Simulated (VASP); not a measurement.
A run of VASP 6.6.1:

Contents of INCAR:

```
  PREC = Accurate
  ENCUT = 520
  EDIFF = 1E-6
  ISMEAR = -1
  SIGMA = 0.01
  LREAL = Auto
  LASPH = True
  NELM = 100
  ALGO = Normal
  ISIF = 2
  LWAVE = False
  LCHARG = False
  GGA = PE
  IBRION = 2
  NSW = 60
  EDIFFG = -0.03
  NELECT = 270.0
  LUSENCCL = False
```

File KPOINTS:

```
Automatic mesh
0
Gamma
  3 3 3
```

File POSCAR:

```
Li27OF26
1.0
    0.0000000000      6.0420000000      6.0420000000
    6.0420000000      0.0000000000      6.0420000000
    6.0420000000      6.0420000000      0.0000000000
Li O F
27 1 26
Direct
    0.0000000000      0.0000000000      0.0000000000
    0.0000000000      0.0000000000      0.3333333333
    0.0000000000      0.0000000000      0.6666666667
    0.0000000000      0.3333333333      0.0000000000
    0.0000000000      0.3333333333      0.3333333333
    0.0000000000      0.3333333333      0.6666666667
    0.0000000000      0.6666666667      0.0000000000
    0.0000000000      0.6666666667      0.3333333333
    0.0000000000      0.6666666667      0.6666666667
    0.3333333333      0.0000000000      0.0000000000
    0.3333333333      0.0000000000      0.3333333333
    0.3333333333      0.0000000000      0.6666666667
    0.3333333333      0.3333333333      0.0000000000
    0.3333333333      0.3333333333      0.3333333333
    0.3333333333      0.3333333333      0.6666666667
    0.3333333333      0.6666666667      0.0000000000
    0.3333333333      0.6666666667      0.3333333333
    0.3333333333      0.6666666667      0.6666666667
    0.6666666667      0.0000000000      0.0000000000
    0.6666666667      0.0000000000      0.3333333333
    0.6666666667      0.0000000000      0.6666666667
    0.6666666667      0.3333333333      0.0000000000
    0.6666666667      0.3333333333      0.3333333333
    0.6666666667      0.3333333333      0.6666666667
    0.6666666667      0.6666666667      0.0000000000
    0.6666666667      0.6666666667      0.3333333333
    0.6666666667      0.6666666667      0.6666666667
    0.1666666667      0.1666666667      0.1666666667
    0.1666666667      0.1666666667      0.5000000000
    0.1666666667      0.1666666667      0.8333333333
    0.1666666667      0.5000000000      0.1666666667
    0.1666666667      0.5000000000      0.5000000000
    0.1666666667      0.5000000000      0.8333333333
    0.1666666667      0.8333333333      0.1666666667
    0.1666666667      0.8333333333      0.5000000000
    0.1666666667      0.8333333333      0.8333333333
    0.5000000000      0.1666666667      0.1666666667
    0.5000000000      0.1666666667      0.5000000000
    0.5000000000      0.1666666667      0.8333333333
    0.5000000000      0.5000000000      0.1666666667
    0.5000000000      0.5000000000      0.5000000000
    0.5000000000      0.5000000000      0.8333333333
    0.5000000000      0.8333333333      0.1666666667
    0.5000000000      0.8333333333      0.5000000000
    0.5000000000      0.8333333333      0.8333333333
    0.8333333333      0.1666666667      0.1666666667
    0.8333333333      0.1666666667      0.5000000000
    0.8333333333      0.1666666667      0.8333333333
    0.8333333333      0.5000000000      0.1666666667
    0.8333333333      0.5000000000      0.5000000000
    0.8333333333      0.5000000000      0.8333333333
    0.8333333333      0.8333333333      0.1666666667
    0.8333333333      0.8333333333      0.5000000000
    0.8333333333      0.8333333333      0.8333333333
```

Potentials or basis: VASP PAW PBE potentials, release 64 (Li_sv, O, F).

Command:

```sh
$ cat potpaw_PBE.64/Li_sv/POTCAR potpaw_PBE.64/O/POTCAR potpaw_PBE.64/F/POTCAR > POTCAR
$ mpirun -np 1 vasp_std > vasp.out
```

Hardware: 1 × NVIDIA H100 80GB with 1 thread of AMD EPYC 7R13 Processor (Zen 3), with other jobs on the host.

**Question.** How long does it take, and how much memory?

**Answer.** Run time: 12 min on 1 × NVIDIA H100 80GB with 1 thread of AMD EPYC 7R13 Processor (Zen 3) (shared host), peak memory 1.6 GiB. Counts: scf iterations 70, k points 4, ion steps 7.
